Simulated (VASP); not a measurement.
Here is a VASP 6.6.1 calculation.

INCAR

```
SYSTEM = Al16NiO24
ALGO = Normal
EDIFF = 1E-6
ENCUT = 520
GGA = PE
GGA_COMPAT = .False.
ISIF = 2
ISMEAR = -1
LASPH = .True.
LCHARG = .False.
LREAL = Auto
LWAVE = .False.
NBANDS = 127
NELM = 120
PREC = Accurate
SIGMA = 0.01
```

File KPOINTS:

```
k-points
0
Gamma
  1 1 1
  0 0 0
```

The input POSCAR:

```
Al16NiO24
1.0
    2.4039417600      1.3879164200      4.3742070900
   -4.8078835200      2.7758328500      8.7484141900
    0.0000000000     -5.5516656900      8.7484141900
Al O Ni
16 24 1
Direct
    0.6455969613      0.3170814120      0.3262393170
    0.8490947319      0.4221369498      0.4283701984
    0.1398428709      0.0709749136      0.0731507868
    0.3606135131      0.1519360609      0.1894677352
    0.6554388760      0.3265794353      0.8150516540
    0.8499005854      0.4337930610      0.9230517997
    0.1452250911      0.0743806832      0.5721619077
    0.3447147281      0.1785667491      0.6765523879
    0.6512946430      0.8201792689      0.3260576533
    0.8512482527      0.9227066763      0.4266027644
    0.1103516905      0.6302767162      0.0713432254
    0.3710236346      0.6723127122      0.1862296046
    0.6442478999      0.8329905277      0.8177375877
    0.8297856244      0.9474859978      0.9152002542
    0.1458452814      0.5716612208      0.5760995411
    0.3494589611      0.6817764982      0.6690646803
    0.4456684956      0.0138175369      0.3837419100
    0.9372613516      0.1228425565      0.2714628199
    0.0366734906      0.3309634955      0.2695960395
    0.7553342516      0.2021198197      0.0316956487
    0.2477769100      0.2848077029      0.4666680892
    0.5787641966      0.4833493598      0.1188969941
    0.4370298349      0.0298185823      0.8742850444
    0.9448197713      0.1339316357      0.7670673896
    0.0554219795      0.3731530108      0.7228110778
    0.7367641361      0.2096090868      0.5477753886
    0.2580253156      0.2780828249      0.9506312713
    0.5525637287      0.4787331084      0.6179807201
    0.4462807359      0.5223574754      0.3820111872
    0.9447740928      0.6281874099      0.2785064540
    0.0539752391      0.8677355252      0.2270799372
    0.7226168678      0.7410339394      0.0317191592
    0.2509600389      0.7848067246      0.4632133830
    0.5494532096      0.9721981609      0.1239668888
    0.4797551001      0.5351451026      0.8511190335
    0.9418435231      0.6363065919      0.7692503601
    0.0501472189      0.8752643395      0.7236847244
    0.7540956292      0.7151662389      0.5314761028
    0.2360669136      0.8048017585      0.9549356177
    0.5518585605      0.9774292201      0.6183630080
    1.2054223962      0.4269363491      0.0468017157
```

Potentials or basis: VASP PAW PBE potentials, release 64 (Al, O, Ni).

Command:

```sh
$ cat potpaw_PBE.64/Al/POTCAR potpaw_PBE.64/O/POTCAR potpaw_PBE.64/Ni/POTCAR > POTCAR
$ mpirun -np 1 vasp_gam > vasp.out
```

Question: What does it give for the pressure?

Answer: 12.8 GPa.

Question: What does it give for the largest force?

Answer: 1.291 eV/Å.

Stress tensor (GPa, compression positive):
```
11.83 -4.10 -2.61
-4.10 15.35 -0.19
-2.61 -0.19 11.11
```

Caveat: the k points lie up to 1.22 Å⁻¹ apart; the run has no spin polarisation. Spin polarisation is off, so any magnetic state and its effect on volume and gap are missing.

The PBE single point behind this (41 atoms in its input) took 2.9 min of wall time on one MPI rank of Intel Xeon 8481C. The host was shared with other jobs, which can slow a run.
